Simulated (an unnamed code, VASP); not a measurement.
## Two plane-wave programs on Sb

The input INCAR:

```
SYSTEM = Sb
ALGO = Normal ; EDIFF = 1E-6
ENCUT = 520 ; GGA = CA
ISIF = 2 ; ISMEAR = -1
LASPH = .TRUE. ; LCHARG = .TRUE.
LELF = .TRUE. ; LREAL = .FALSE.
LVHAR = .TRUE. ; LWAVE = .FALSE.
NBANDS = 12 ; NELM = 100
PREC = Accurate ; SIGMA = 0.1
```

KPOINTS

```
k-points
0
G
  9 9 9
  0 0 0
```

POSCAR

```
Sb
1.0
    0.0000000000      3.3654124609      3.3654124609
    3.3654124609      0.0000000000      3.3654124609
    3.3654124609      3.3654124609      0.0000000000
Sb
2
Direct
    0.1250000000      0.1250000000      0.1250000000
    0.8750000000      0.8750000000      0.8750000000
```

Input for the unnamed code:

```yaml
crystal:
  lattice:
    - [0.0, 3.3654124609, 3.3654124609]
    - [3.3654124609, 0.0, 3.3654124609]
    - [3.3654124609, 3.3654124609, 0.0]
  atoms:
    - { symbol: Sb, position: [0.125, 0.125, 0.125] }
    - { symbol: Sb, position: [0.875, 0.875, 0.875] }
hamiltonian:
  xc: lda
  pseudopotentials:
    kind: paw
    paw:
      Sb: "pseudopotentials/Sb.paw"
basis:
  ecutwfc: 420
  fft_grid_basis: typed
kpoints:
  mp_grid: { grid: [9, 9, 9], shift: [0, 0, 0] }
magnetization:
  spin_polarized: false
scf:
  occupations: { method: fermi_dirac, width: 0.1 }
  lower_state_search: "off"
output:
  stress: true
```

Alike in both runs: task single point; functional LDA; k mesh 9 × 9 × 9; occupations fermi-dirac, width 0.1 eV; no spin polarisation.

|  | VASP | unnamed code |
| --- | --- | --- |
| version | VASP 6.6.1 | unnamed code |
| potentials or method | VASP PAW LDA potentials, release 64 (Sb), cutoff 520 eV | plane waves (420 eV) with PAW, scalar-relativistic |
| valence electrons in the cell | 10 | 30 |

```tsv
	VASP	unnamed code	unnamed code less VASP
pressure (GPa)	1.7	1.5	-0.21
```

LDA's correlation is that of Perdew and Zunger in VASP and of Perdew and Wang (1992) in the unnamed code. VASP's potentials hold 10 valence electrons a cell and the unnamed code's 30, so a difference there can come from the potentials and not from the codes.

Spin-orbit coupling is off throughout.

Run times:

- unnamed code: 1.2 s of wall time on 2 threads of an Arm Neoverse V2, started by `dft run input.yaml --threads 2 --pin off --max-ram 5120MiB --backend cpu --events-out ev --progress --plain --runs-dir out`.

Each run was timed once on a shared host, so it is rough. A run may also have computed things that aren't shown. The unnamed code was a development build. These times show the scale of the cost.
